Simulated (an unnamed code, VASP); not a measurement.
C: VASP beside the unnamed code

Contents of INCAR:

```
PREC     = Accurate       # precision mode
ENCUT    = 520            # plane-wave cutoff, eV
EDIFF    = 1E-6           # SCF threshold, eV
ISMEAR   = -1             # smearing method
SIGMA    = 0.1            # smearing width, eV
LREAL    = False          # projectors in reciprocal space
LASPH    = True           # aspherical terms in the spheres
NELM     = 100            # most SCF steps
ALGO     = Normal         # electronic algorithm
ISIF     = 2              # what is computed and relaxed
LWAVE    = False          # write WAVECAR
LCHARG   = True           # write CHGCAR
GGA      = CA             # functional
LELF     = True           # ELF
LVHAR    = True         
NBANDS   = 8              # bands
```

File KPOINTS:

```
regular mesh
0
Gamma
  20 20 20
```

The input POSCAR:

```
C
1.0
    1.7443222539      0.0000000000      0.0000000000
    0.0000000000      1.7443222539      0.0000000000
    0.0000000000      0.0000000000      1.7443222539
C
1
Direct
    0.0000000000      0.0000000000      0.0000000000
```

Input for the unnamed code:

```yaml
crystal:
  lattice:
    - [1.7443222539, 0.0, 0.0]
    - [0.0, 1.7443222539, 0.0]
    - [0.0, 0.0, 1.7443222539]
  atoms:
    - { symbol: C, position: [0.0, 0.0, 0.0] }
hamiltonian:
  xc: lda
  pseudopotentials:
    kind: paw
    paw:
      C: "pseudopotentials/C.paw"
basis:
  ecutwfc: 420
  fft_grid_basis: typed
kpoints:
  mp_grid: { grid: [20, 20, 20], shift: [0, 0, 0] }
magnetization:
  spin_polarized: false
scf:
  occupations: { method: fermi_dirac, width: 0.1 }
  lower_state_search: "off"
output:
  stress: true
  write_density: true
  write_potential: true
  elf: true
  volumetric_format: npy
```

Alike in both runs: task single point; functional LDA; k mesh 20 × 20 × 20; occupations fermi-dirac, width 0.1 eV; no spin polarisation.

|  | VASP | unnamed code |
| --- | --- | --- |
| version | VASP 6.6.1 | unnamed code |
| potentials or method | VASP PAW LDA potentials, release 64 (C), cutoff 520 eV | plane waves (420 eV) with PAW, scalar-relativistic |
| valence electrons in the cell | 4 | 4 |

The unnamed code gave:

* pressure (GPa): 2.7

Estimate VASP's values.

pressure (GPa): 3.7.

LDA's correlation is that of Perdew and Zunger in VASP and of Perdew and Wang (1992) in the unnamed code.

Cost of the runs:

- unnamed code: 0.76 s of wall time on 2 threads of an Intel Xeon 6975P-C (Granite Rapids).

Each time is that of a single run on a shared host, so it is rough. A run may also have computed things that aren't shown. The unnamed code was a development build. These times show the scale of the cost.
